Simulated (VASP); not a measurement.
Here is a VASP 6.6.1 calculation.

Contents of INCAR:

```
SYSTEM = Cr
ALGO = Normal ; EDIFF = 1E-6
ENCUT = 500 ; GGA = PE
GGA_COMPAT = .False. ; ISIF = 2
ISMEAR = -1 ; LASPH = .True.
LCHARG = .True. ; LELF = .True.
LREAL = .False. ; LVHAR = .True.
LWAVE = .False. ; NBANDS = 12
NELM = 120 ; PREC = Accurate
SIGMA = 0.06122561905347299
```

KPOINTS

```
k-points
0
Gamma
  52 52 52
  0 0 0
```

File POSCAR:

```
Cr
1.0
    0.0000000000      1.7995809415      1.7995809415
    1.7995809415      0.0000000000      1.7995809415
    1.7995809415      1.7995809415      0.0000000000
Cr
1
Direct
    0.0000000000      0.0000000000      0.0000000000
```

Potentials or basis: VASP PAW PBE potentials, release 64 (Cr_pv).

Command:

```bash
$ cat potpaw_PBE.64/Cr_pv/POTCAR > POTCAR
$ mpirun -np 1 vasp_std > vasp.out
```

Problem. What does it give for the pressure?

Solution. 4.2 GPa.

Problem. Predict the band gap on the k mesh.

Solution. Zero (bands 6 and 7 overlap by 3.01 eV).

Caveat: the cell stands under pressure; the run has no spin polarisation. Spin polarisation is off, so any magnetic state and its effect on volume and gap are missing.

Timing: a run of the PBE single point behind this took 4.3 min of wall time on one MPI rank of AMD EPYC 9R14 (Zen 4). The host was shared with other jobs.
